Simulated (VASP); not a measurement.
Here is a VASP 6.6.1 calculation.

INCAR

```
PREC     = Accurate       # precision mode
ENCUT    = 600            # plane-wave cutoff, eV
EDIFF    = 1E-7           # SCF threshold, eV
ISMEAR   = -1             # smearing method
SIGMA    = 0.08           # smearing width, eV
LREAL    = F              # projectors in reciprocal space
LASPH    = T              # aspherical terms in the spheres
NELM     = 120            # most SCF steps
ALGO     = Normal         # electronic algorithm
ISIF     = 3              # what is computed and relaxed
LWAVE    = F              # write WAVECAR
LCHARG   = F              # write CHGCAR
GGA      = PE             # functional
IBRION   = 2              # ionic algorithm
NSW      = 60             # ionic steps
EDIFFG   = -0.005         # ionic threshold
PSTRESS  = 530.0        
GGA_COMPAT= F            
NELMIN   = 4
```

The input KPOINTS:

```
Automatic mesh
0
Gamma
  15 15 15
```

The input POSCAR:

```
F
1.0
    0.0000000000      1.9770040258      1.9770040258
    1.9770040258      0.0000000000      1.9770040258
    1.9770040258      1.9770040258      0.0000000000
F
2
Direct
   -0.1250000000     -0.1250000000     -0.1250000000
    0.1250000000      0.1250000000      0.1250000000
```

Potentials or basis: VASP PAW PBE potentials, release 64 (F).

The run is started by

```console
$ cat potpaw_PBE.64/F/POTCAR > POTCAR
$ mpirun -np 1 vasp_std > vasp.out
```

(1) Estimate the space group after relaxing (to 0.1 Å).

(2) Predict the relaxed cell.

(3) Predict the band gap on the k mesh.

(4) Predict the relaxed volume.

Results:

(1) Fd-3m (No. 227).

(2) a = 2.974 Å, b = 2.974 Å, c = 2.974 Å, α = 60.00°, β = 60.00°, γ = 60.00°.

(3) zero (bands 7 and 8 overlap by 2.02 eV).

(4) 9.30 Å³/atom.

Caveat: the cell is relaxed towards a set pressure, so the run minimises the enthalpy, not the energy; the volume moved by over 15 % at a fixed basis, so the end points are rough.

The PBE cell relaxation behind this (2 atoms in its input) took 95 s (wall time) on one MPI rank of Intel Xeon 8481C. The host was shared with other jobs.
